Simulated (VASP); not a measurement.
# Cd4SeS3 (I4/mmm) in VASP: single point with PBE

Aim: the single point of Cd4SeS3 with PBE.

Program: VASP 6.6.1. These are calculated values, not measurements. Logs are shortened: lines on timing, memory, paths and dates and some standing lists are left out, and cuts for length are marked.

## (1) The cell of the first run

Symmetry: I4/mmm, No. 139, tetragonal system. Conventional cell: a = 5.182 Å, b = 5.182 Å, c = 13.388 Å, α = 90.00°, β = 90.00°, γ = 90.00°. Within 3.7 Å of Cd (site symmetry 2mm) lie 6 S at 2.72 to 3.67 Å and 2 Se at 3.06 Å and 6 Cd at 3.27 to 3.66 Å. Se (site symmetry 4/mmm) has 8 Cd at 3.06 Å and 4 S at 3.66 Å within 4.0 Å. Within 3.3 Å of S (site symmetry 4/mmm) lie 2 S at 2.46 Å and 8 Cd at 3.06 Å. S (site symmetry 4mm) has 1 S at 2.46 Å and 4 Cd at 2.72 Å within 3.3 Å.

The cell was generated, and may not be a known phase.

## (2) Single point, PBE

Input file INCAR:

```
SYSTEM = Cd4SeS3
PREC = Accurate ; ENCUT = 500
EDIFF = 1E-6 ; ISMEAR = 0
SIGMA = 0.15 ; LREAL = .False.
LASPH = .True. ; NELM = 120
ALGO = Normal ; ISIF = 2
LWAVE = .False. ; LCHARG = .True.
GGA = PE ; LELF = .True.
LVHAR = .True. ; NBANDS = 46
GGA_COMPAT = .False.
```

Input file KPOINTS:

```
Automatic mesh
0
Gamma
  3 3 3
  0 0 0
```

Input file POSCAR:

```
Cd4SeS3
1.0
   -2.5907610514      2.5907610514      6.6942386535
    2.5907610514     -2.5907610514      6.6942386535
    2.5907610514      2.5907610514     -6.6942386535
Cd Se S
4 1 3
Direct
    0.8777648215      0.3777648215      0.5000000000
    0.3777648215      0.8777648215      0.5000000000
    0.1222351785      0.6222351785      0.5000000000
    0.6222351785      0.1222351785      0.5000000000
    0.5000000000      0.5000000000      0.0000000000
    0.0000000000      0.0000000000      0.0000000000
    0.8160008104      0.8160008104      0.0000000000
    0.1839991896      0.1839991896      0.0000000000
```

Potentials or basis: VASP PAW PBE potentials, release 64 (Cd, Se, S).

Launch:

```console
cat potpaw_PBE.64/Cd/POTCAR potpaw_PBE.64/Se/POTCAR potpaw_PBE.64/S/POTCAR > POTCAR
mpirun -np 1 vasp_std > vasp.out
```

OUTCAR:

```text
SYSTEM = Cd4SeS3
   PREC = Accurate
   ENCUT = 500
   EDIFF = 1E-6
   ISMEAR = 0
   LREAL = .False.
   LASPH = .True.
   NELM = 120
   ISIF = 2
   GGA = PE

 ion  position               nearest neighbor table
   1  0.878  0.378  0.500-   7 2.72   7 2.72   5 3.06   5 3.06   6 3.06   6 3.06   3 3.27   4 3.42
                             2 3.66   2 3.66   2 3.66   2 3.66
   2  0.378  0.878  0.500-   7 2.72   7 2.72   6 3.06   5 3.06   6 3.06   5 3.06   4 3.27   3 3.42
                             1 3.66   1 3.66   1 3.66   1 3.66
   3  0.122  0.622  0.500-   8 2.72   8 2.72   6 3.06   5 3.06   6 3.06   5 3.06   1 3.27   2 3.42
                             4 3.66   4 3.66   4 3.66   4 3.66
   4  0.622  0.122  0.500-   8 2.72   8 2.72   6 3.06   5 3.06   5 3.06   6 3.06   2 3.27   1 3.42
                             3 3.66   3 3.66   3 3.66   3 3.66
   5  0.500  0.500  0.000-   3 3.06   4 3.06   1 3.06   2 3.06   3 3.06   4 3.06   2 3.06   1 3.06

   6  0.000  0.000  0.000-   7 2.46   8 2.46   1 3.06   2 3.06   4 3.06   3 3.06   3 3.06   4 3.06
                             1 3.06   2 3.06
   7  0.816  0.816  0.000-   6 2.46   1 2.72   2 2.72   1 2.72   2 2.72
   8  0.184  0.184  0.000-   6 2.46   4 2.72   3 2.72   3 2.72   4 2.72

  LATTYP: Found a body centered tetragonal cell.
 ALAT       =     5.1815221028
 C/A-ratio  =     2.5838888731

  Lattice vectors:

 A1 = (  -2.5907610514,   2.5907610514,   6.6942386535)
 A2 = (   2.5907610514,  -2.5907610514,   6.6942386535)
 A3 = (   2.5907610514,   2.5907610514,  -6.6942386535)

Analysis of symmetry for initial positions (statically):
=====================================================================
 Subroutine PRICEL returns:
 Original cell was already a primitive cell.

 Routine SETGRP: Setting up the symmetry group for a
 body centered tetragonal supercell.

 Subroutine GETGRP returns: Found 16 space group operations
 (whereof 16 operations were pure point group operations)
 out of a pool of 16 trial point group operations.

The static configuration has the point symmetry D_4h.

Analysis of symmetry for dynamics (positions and initial velocities):
=====================================================================
 Subroutine PRICEL returns:
 Original cell was already a primitive cell.

 Routine SETGRP: Setting up the symmetry group for a
 body centered tetragonal supercell.

 Subroutine GETGRP returns: Found 16 space group operations
 (whereof 16 operations were pure point group operations)
 out of a pool of 16 trial point group operations.

The dynamic configuration has the point symmetry D_4h.

 Subroutine INISYM returns: Found 16 space group operations
 (whereof 16 operations are pure point group operations),
 and found     1 'primitive' translations

----------------------------------------------------------------------------------------

                                     Primitive cell

  volume of cell :     179.7281

  direct lattice vectors                    reciprocal lattice vectors
    -2.590761051  2.590761051  6.694238654     0.000000000  0.192993483  0.074691093
     2.590761051 -2.590761051  6.694238654     0.192993483  0.000000000  0.074691093
     2.590761051  2.590761051 -6.694238654     0.192993483  0.192993483  0.000000000

  length of vectors
     7.631311604  7.631311604  7.631311604     0.206942610  0.206942610  0.272934002

  position of ions in fractional coordinates (direct lattice)
     0.877764822  0.377764822  0.500000000
     0.377764822  0.877764822  0.500000000
     0.122235178  0.622235178  0.500000000
     0.622235178  0.122235178  0.500000000
     0.500000000  0.500000000  0.000000000
     0.000000000  0.000000000  0.000000000
     0.816000810  0.816000810  0.000000000
     0.183999190  0.183999190  0.000000000

  ion indices of the primitive-cell ions
   primitive index   ion index
                 1           1
                 2           2
                 3           3
                 4           4
                 5           5
                 6           6
                 7           7
                 8           8

----------------------------------------------------------------------------------------

 KPOINTS: Automatic mesh

Automatic generation of k-mesh.
 Grid dimensions read from file:
 generate k-points for:    3    3    3

 Generating k-lattice:

  Cartesian coordinates                     Fractional coordinates (reciprocal lattice)
     0.000000000  0.064331161  0.024897031     0.333333333  0.000000000  0.000000000
     0.064331161  0.000000000  0.024897031     0.000000000  0.333333333  0.000000000
     0.064331161  0.064331161  0.000000000     0.000000000  0.000000000  0.333333333

  Length of vectors
     0.068980870  0.068980870  0.090978001

  Shift w.r.t. Gamma in fractional coordinates (k-lattice)
     0.000000000  0.000000000  0.000000000

 Subroutine IBZKPT returns following result:
 ===========================================

 Found      6 irreducible k-points:

 Following reciprocal coordinates:
            Coordinates               Weight
  0.000000  0.000000  0.000000      1.000000
  0.333333 -0.000000  0.000000      8.000000
  0.333333  0.333333  0.000000      8.000000
 -0.333333  0.333333  0.000000      4.000000
 -0.333333  0.333333  0.333333      4.000000
 -0.333333 -0.333333  0.333333      2.000000
   k-points           NKPTS =      6   k-points in BZ     NKDIM =      6   number of bands    NBANDS=     46
   number of dos      NEDOS =    301   number of ions     NIONS =      8
   total plane-waves  NPLWV = 175616
   dimension x,y,z NGX =    56 NGY =   56 NGZ =   56
   dimension x,y,z NGXF=   112 NGYF=  112 NGZF=  112
   ions per type =               4   1   3
   NGX,Y,Z   is equivalent  to a cutoff of  12.20, 12.20, 12.20 a.u.
   NGXF,Y,Z  is equivalent  to a cutoff of  24.40, 24.40, 24.40 a.u.
 SYSTEM =  Cd4SeS3
   PREC   = accura    normal or accurate (medium, high low for compatibility)
   ISTART =      0    job   : 0-new  1-cont  2-samecut
   ICHARG =      2    charge: 1-file 2-atom 10-const
   ISPIN  =      1    spin polarized calculation?
   LNONCOLLINEAR =      F non collinear calculations
   LSORBIT =      F    spin-orbit coupling
   LASPH  =      T    aspherical Exc in radial PAW
   ENCUT  =  500.0 eV  36.75 Ry    6.06 a.u.  13.91 13.91 13.91*2*pi/ulx,y,z
   NELM   =    120;   NELMIN=  2; NELMDL= -5     # of ELM steps
   EDIFF  = 0.1E-05   stopping-criterion for ELM
   LREAL  =      F    real-space projection
   EDIFFG = 0.1E-04   stopping-criterion for IOM
   NSW    =      0    number of steps for IOM
   IBRION =     -1    ionic relax: 0-MD 1-quasi-New 2-CG
   NFREE  =      0    steps in history (QN), initial steepest desc. (CG)
   ISIF   =      2    stress and relaxation
   ISYM   =      2    0-nonsym 1-usesym 2-fastsym
   POTIM  = 0.5000    time-step for ionic-motion
   TEBEG  =    0.0;   TEEND  =   0.0 temperature during run
   PSTRESS=    0.0 pullay stress
   NELECT =      72.0000    total number of electrons
   NUPDOWN=      -1.0000    fix difference up-down
   EMIN   =  10.00;   EMAX   =-10.00  energy-range for DOS
   EFERMI =   0.00;   METHOD = LEGACY
   ISMEAR =     0;   SIGMA  =   0.15  broadening in eV -4-tet -1-fermi 0-gaus
   EFERMI_NEDOS =   21; number of points for ismear=-14 and -15
   IALGO  =     38    algorithm
   IMIX   =      4    mixing-type and parameters
     AMIX     =   0.40;   BMIX     =  1.00
     AMIX_MAG =   1.60;   BMIX_MAG =  1.00
  volume/ion in A,a.u.               =      22.47       151.61
  Fermi-wavevector in a.u.,A,eV,Ry     =   1.206833  2.280583 19.816136  1.456445
  Thomas-Fermi vector in A             =   2.342488
   LORBIT       =      0    0 simple, 1 ext, 2 COOP (PROOUT), +10 PAW based schemes
   GGA     = PE    functional components
   LHFCALC =     F    Hartree Fock is set to
   AEXX    =    0.0000 exact exchange contribution
   IVDW    =     0    specifies the selected vdW correction
   LEPSILON=     F    determine dielectric tensor
   LRPA    =     F    only Hartree local field effects (RPA)
 non-spin polarized calculation
 Gauss-broadening in eV      SIGMA  =   0.15
  energy-cutoff  :      500.00
  volume of cell :      179.73
 maximum number of plane-waves:      4577
   NGX = 27   NGY = 27   NGZ = 27

 number of electron      72.0000006 magnetization

 Free energy of the ion-electron system (eV)
  ---------------------------------------------------
  ext. energy  EPLUGINS =         0.00000000
  ---------------------------------------------------
  free energy    TOTEN  =       -19.19337969 eV

  energy without entropy =      -19.15896684  energy(sigma->0) =      -19.17617326

 E-fermi :   3.6342     XC(G=0): -10.0608

 val. band max:        3.4711038896   @ k =  -0.3333   0.3333   0.3333
 cond. band min:       3.6447676757   @ k =   0.3333  -0.0000   0.0000
 fundamental gap:      0.1736637861
 Fermi energy:         3.6341684119

 k-point     1 :       0.0000    0.0000    0.0000
  band No.  band energies     occupation
      1     -11.2343      2.00000
      2     -10.0156      2.00000
      3      -9.4270      2.00000
      4      -8.1835      2.00000
      5      -5.5236      2.00000
      6      -5.4235      2.00000
[... 38 lines left out ...]
     45       9.0755      0.00000
     46       9.0774      0.00000

 k-point     2 :       0.3333   -0.0000    0.0000
  band No.  band energies     occupation
      1     -11.0515      2.00000
      2     -10.0155      2.00000
      3      -9.4454      2.00000
      4      -8.2241      2.00000
      5      -5.4694      2.00000
      6      -5.3970      2.00000
[... 38 lines left out ...]
     45       8.2139      0.00000
     46       9.3731      0.00000

 k-point     3 :       0.3333    0.3333    0.0000
  band No.  band energies     occupation
      1     -10.9075      2.00000
      2      -9.9666      2.00000
      3      -9.4254      2.00000
      4      -8.2569      2.00000
      5      -5.4783      2.00000
      6      -5.4764      2.00000
[... 38 lines left out ...]
     45       8.5943      0.00000
     46       9.1837      0.00000

 k-point     4 :      -0.3333    0.3333    0.0000
  band No.  band energies     occupation
      1     -10.9367      2.00000
      2      -9.9070      2.00000
      3      -9.4186      2.00000
      4      -8.3003      2.00000
      5      -5.5242      2.00000
      6      -5.4666      2.00000
[... 38 lines left out ...]
     45       8.5389      0.00000
     46       8.5581      0.00000

 k-point     5 :      -0.3333    0.3333    0.3333
  band No.  band energies     occupation
      1     -10.9939      2.00000
      2     -10.1240      2.00000
      3      -9.4677      2.00000
      4      -8.1286      2.00000
      5      -5.4675      2.00000
      6      -5.4391      2.00000
[... 38 lines left out ...]
     45       8.6339      0.00000
     46       8.7260      0.00000

 k-point     6 :      -0.3333   -0.3333    0.3333
  band No.  band energies     occupation
      1     -11.1381      2.00000
      2     -10.2172      2.00000
      3      -9.4587      2.00000
      4      -7.9821      2.00000
      5      -5.5076      2.00000
      6      -5.5076      2.00000
[... 38 lines left out ...]
     45       9.2087      0.00000
     46       9.4184      0.00000

------------------------ aborting loop because EDIFF is reached ----------------------------------------

  FORCE on cell =-STRESS in cart. coord.  units (eV):
  Direction    XX          YY          ZZ          XY          YZ          ZX
  --------------------------------------------------------------------------------------
  -------------------------------------------------------------------------------------
  Total        0.4313079      0.4313079      0.2501861      0.0000000      0.0000000      0.0000000
  in kB        3.8448740      3.8448740      2.2302721      0.0000000      0.0000000      0.0000000
  external PRESSURE =       3.3066734 kB  Pullay stress =       0.0000000 kB

 VOLUME and BASIS-vectors are now :
 -----------------------------------------------------------------------------
  energy-cutoff  :      500.00
  volume of cell :      179.73
      direct lattice vectors                 reciprocal lattice vectors
    -2.590761051  2.590761051  6.694238654     0.000000000  0.192993483  0.074691093
     2.590761051 -2.590761051  6.694238654     0.192993483  0.000000000  0.074691093
     2.590761051  2.590761051 -6.694238654     0.192993483  0.192993483  0.000000000

 POSITION                                       TOTAL-FORCE (eV/Angst)
 -----------------------------------------------------------------------------------
      0.00000      2.59076      5.05770        -0.000000     -0.000000      0.026177
      2.59076      0.00000      5.05770        -0.000000     -0.000000      0.026177
      2.59076      0.00000      1.63654        -0.000000     -0.000000     -0.026177
      0.00000      2.59076      1.63654        -0.000000     -0.000000     -0.026177
      0.00000      0.00000      6.69424         0.000000      0.000000     -0.000000
      0.00000      0.00000      0.00000         0.000000      0.000000     -0.000000
      0.00000      0.00000     10.92501         0.000000      0.000000     -0.033953
      0.00000      0.00000      2.46347        -0.000000     -0.000000      0.033953
 -----------------------------------------------------------------------------------
    total drift:                                0.000000      0.000000     -0.000000

  FREE ENERGIE OF THE ION-ELECTRON SYSTEM (eV)
  ---------------------------------------------------
  free  energy   TOTEN  =       -19.1933796905 eV

  energy  without entropy=      -19.1589668377  energy(sigma->0) =      -19.17617326
```

It took 3.6 min on 1 thread of Intel Xeon 8481C, shared host; peak memory 0.42 GiB.

Results:

| Item | Value |
| --- | --- |
| Free energy | -19.1934 eV |
| Pressure | 0.3 GPa |
| Largest force | 0.034 eV/Å |
| Band gap on the k mesh | zero (bands 36 and 37 overlap by 2.02 eV) |

Forces on the atoms (eV/Å):
```
Cd   0.000  0.000  0.026
Cd   0.000  0.000  0.026
Cd   0.000  0.000 -0.026
Cd   0.000  0.000 -0.026
Se   0.000  0.000  0.000
S    0.000  0.000  0.000
S    0.000  0.000 -0.034
S    0.000  0.000  0.034
```

Caveat: the k points lie up to 0.43 Å⁻¹ apart, too coarse for converged energies and pressures of a metal.

The gap in the log of VASP goes by the Fermi energy; the results here count the filled bands.